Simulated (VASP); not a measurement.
Runs of VASP 6.6.1 on InTe4. The structure is that of space group Pm-3m (No. 221), or close to it. The cells are those of the table. The cell was generated, and may not be a known phase.

```csv
task,cell,k mesh,cutoff (eV),gap on the mesh (eV),pressure (GPa),relaxed volume (Å³/atom)
relaxation of cell and atoms,"relaxed from a = 5.849 Å, 5 atoms",6 × 6 × 6,600,none,0.0,(a)
single point,"a = 5.846 Å, 5 atoms",6 × 6 × 6,520,none,0.0,-
single point,"a = 5.849 Å, 5 atoms",4 × 4 × 4,520,none,0.2,-
relaxation of cell and atoms,"relaxed from a = 5.849 Å, 5 atoms",4 × 4 × 4,600,none,0.0,40.34
```

Alike in all rows: level PBE; potentials or basis VASP PAW PBE potentials, release 64 (In_d, Te); no spin polarisation; smearing gaussian 0.1 eV.

Problem. Estimate the missing entries.

Solution. (a) 39.91.

Caveats: spin-orbit coupling is left out, which moves the levels of the heavy elements; an odd number of electrons without spin polarisation forces a metal; a magnetic or distorted state may lie lower.

A k mesh can miss the band edges, and the runs leave out spin-orbit coupling on In, Te.

A gap of «none» marks levels without a gap at the run's occupations.

Wall-clock times with 5 atoms in the input: PBE single point (2 runs), 51 to 87 s each; PBE cell relaxation (2 runs), 66 s to 1.9 min each. They ran on one MPI rank of AMD EPYC 7R13 (Zen 3). Launch command: `mpirun -np 1 vasp_std > vasp.out`. Each time covers all that its run computed. The hosts were shared with other jobs.
